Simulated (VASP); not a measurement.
AlP, 4 atoms in the cell. The cell holds a slab with vacuum, 4 atoms: a = 3.926 Å, b = 3.926 Å, c = 17.518 Å, α = 90.00°, β = 90.00°, γ = 120.00°.  This cell differs from its parent crystal: layers slid over each other.

| Quantity | Value |
| --- | --- |
| Program | VASP 6.6.1 |
| Task | single point |
| Functional | PBE |
| Dispersion | D3(BJ) |
| Potentials or basis | VASP PAW PBE potentials, release 64 (Al, P) |
| Cutoff | 400 eV |
| k mesh | 9 × 9 × 1 |
| Occupations | gaussian, width 0.05 eV |
| Spin | no spin polarisation |
| Dipole correction | yes |
| Further INCAR settings | ALGO = Normal; EDIFF = 1e-06; NBANDS = 16; NELMDL = -8 |

Potentials or basis: VASP PAW PBE potentials, release 64 (Al, P).

Launch:

```sh
$ cat potpaw_PBE.64/Al/POTCAR potpaw_PBE.64/P/POTCAR > POTCAR
$ mpirun -np 1 vasp_std > vasp.out
```

Hardware: 1 thread of Intel(R) Xeon(R) Processor (Emerald Rapids), with other jobs on the host.

Task: Estimate the wall time of this run.

Result: Wall time 57 s on 1 thread of Intel(R) Xeon(R) Processor (Emerald Rapids) (shared host), peak memory 0.29 GiB. Counts: scf iterations 23, k points 12.
